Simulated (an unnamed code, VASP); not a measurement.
## One calculation of Y, two programs

The input POSCAR:

```
Y
1.0
    5.7599775449      0.0000000000      0.0000000000
   -2.8799887724      4.9882868792      0.0000000000
    0.0000000000      0.0000000000      3.5929557300
Y
3
Direct
    0.0000000000      0.0000000000      0.0000000000
    0.3333333333      0.6666666667      0.5000000000
    0.6666666667      0.3333333333      0.5000000000
```

Contents of INCAR.step1:

```
ALGO     = Normal         # electronic algorithm
EDIFF    = 1E-5           # SCF threshold, eV
ENCUT    = 550            # plane-wave cutoff, eV
GGA      = PE             # functional
GGA_COMPAT= F            
ISMEAR   = -1             # smearing method
LASPH    = T              # aspherical terms in the spheres
LCHARG   = F              # write CHGCAR
LREAL    = F              # projectors in reciprocal space
LWAVE    = T              # write WAVECAR
NBANDS   = 24             # bands
NELM     = 120            # most SCF steps
PREC     = Accurate       # precision mode
SIGMA    = 0.1            # smearing width, eV
```

Contents of INCAR.step2:

```
ALGO     = Normal         # electronic algorithm
EDIFF    = 1E-6           # SCF threshold, eV
ENCUT    = 550            # plane-wave cutoff, eV
GGA_COMPAT= F            
ISIF     = 2              # what is computed and relaxed
ISMEAR   = -1             # smearing method
ISTART   = 1            
LASPH    = T              # aspherical terms in the spheres
LCHARG   = F              # write CHGCAR
LMIXTAU  = T            
LREAL    = F              # projectors in reciprocal space
LWAVE    = F              # write WAVECAR
METAGGA  = R2SCAN         # meta-GGA
NBANDS   = 24             # bands
NELM     = 120            # most SCF steps
PREC     = Accurate       # precision mode
SIGMA    = 0.1            # smearing width, eV
```

The input KPOINTS:

```
k-points
0
Gamma
  7 7 10
```

Input for the unnamed code:

```yaml
crystal:
  lattice:
    - [5.7599775449, 0.0, 0.0]
    - [-2.8799887724, 4.9882868792, 0.0]
    - [0.0, 0.0, 3.59295573]
  atoms:
    - { symbol: "Y", position: [0.0, 0.0, 0.0] }
    - { symbol: "Y", position: [0.3333333333, 0.6666666667, 0.5] }
    - { symbol: "Y", position: [0.6666666667, 0.3333333333, 0.5] }
hamiltonian:
  xc: r2scan
  pseudopotentials:
    kind: paw
    paw:
      "Y": "pseudopotentials/Y.paw"
basis:
  ecutwfc: 500
  fft_grid_basis: typed
kpoints:
  mp_grid: { grid: [7, 7, 10], shift: [0, 0, 0] }
magnetization:
  spin_polarized: false
scf:
  occupations: { method: fermi_dirac, width: 0.1 }
  lower_state_search: "off"
output:
  stress: true
```

Alike in both runs: task single point; functional r2SCAN; k mesh 7 × 7 × 10; occupations fermi-dirac, width 0.1 eV; no spin polarisation.

```csv
,VASP,unnamed code
version,VASP 6.6.1,unnamed code
potentials or method,"VASP PAW PBE potentials, release 64 (Y_sv)","plane waves (500 eV) with PAW, scalar-relativistic"
plane-wave cutoff (eV),550,500
valence electrons in the cell,33,33
```

```csv
,VASP,unnamed code,unnamed code less VASP
pressure (GPa),-1.4,-1.4,-0.05
"traceless stress, the component that is largest in VASP (GPa)",0.07,0.07,+0.007
```

VASP's potentials were made for PBE, not for r2SCAN. The functional is the same, so the differences come from potentials, cutoffs and numerics.

Time and hardware:

- unnamed code: 21 s of wall time on 1 thread of an Intel Xeon Platinum 8259CL (Skylake/Cascade Lake), started by `dft run input.yaml --threads 1 --pin off --max-ram 3584MiB --backend cpu --events-out ev --progress --plain --runs-dir out`.

Each run was timed once on a shared host, so it is rough. A run may also have computed things that aren't shown. The unnamed code was a development build. These times show the scale of the cost.
